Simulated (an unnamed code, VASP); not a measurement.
**TaGeW6 in VASP and in the unnamed code**

```
Ta Ge W
1.0
     5.07890    0.00000    0.00000
     0.00000    5.07890    0.00000
     0.00000    0.00000    5.07890
Ta Ge W
1 1 6
Direct
  0.50000 0.50000 0.50000
  0.00000 0.00000 0.00000
  0.00000 0.50000 0.75022
  0.50000 0.24978 0.00000
  0.75022 0.00000 0.50000
  0.00000 0.50000 0.24978
  0.50000 0.75022 0.00000
  0.24978 0.00000 0.50000
```

Alike in both runs: task relaxation of cell and atoms; functional PBE; k mesh 6 × 6 × 6; occupations gaussian, width 0.1 eV; no spin polarisation.

|  | VASP | unnamed code |
| --- | --- | --- |
| version | VASP 6.6.1 | unnamed code |
| potentials or method | VASP PAW PBE potentials, release 64 (Ta_pv, Ge_d, W_sv) | scalar-relativistic, plane waves, PAW |
| plane-wave cutoff (eV) | 500 | 420 |
| valence electrons in the cell | 109 | 111 |

The unnamed code gave:

- gap on the k mesh at the Fermi level, each at its own relaxed structure (eV): none
- relaxed volume (Å³/atom): 16.34
- relaxed length of the cell vector where the two differ most in proportion (Å): 5.076

Which values does VASP return?

gap on the k mesh at the Fermi level, each at its own relaxed structure (eV): none; relaxed volume (Å³/atom): 16.38; relaxed length of the cell vector where the two differ most in proportion (Å): 5.079.

A gap of «none» marks a metal or a gap that the smearing closes. VASP's potentials hold 109 valence electrons a cell and the unnamed code's 111, so a difference there can come from the potentials and not from the codes.

Neither program's run includes spin-orbit coupling.

Time and hardware:

|  | VASP | unnamed code |
| --- | --- | --- |
| wall time | not given | 62 s |
| run on | 1 core | 1 thread |
| processor | virtual AMD Turin | Arm Neoverse V2 |
| launch command | `mpirun -np 1 vasp_std > vasp.out` | `dft run input.yaml --threads 1 --pin off --max-ram 2560MiB --backend cpu --events-out ev --progress --plain --runs-dir out` |

Each run was timed once on a shared host, so it is rough. The unnamed code's time covers its whole relaxation, of 5 steps. The unnamed code was a development build.
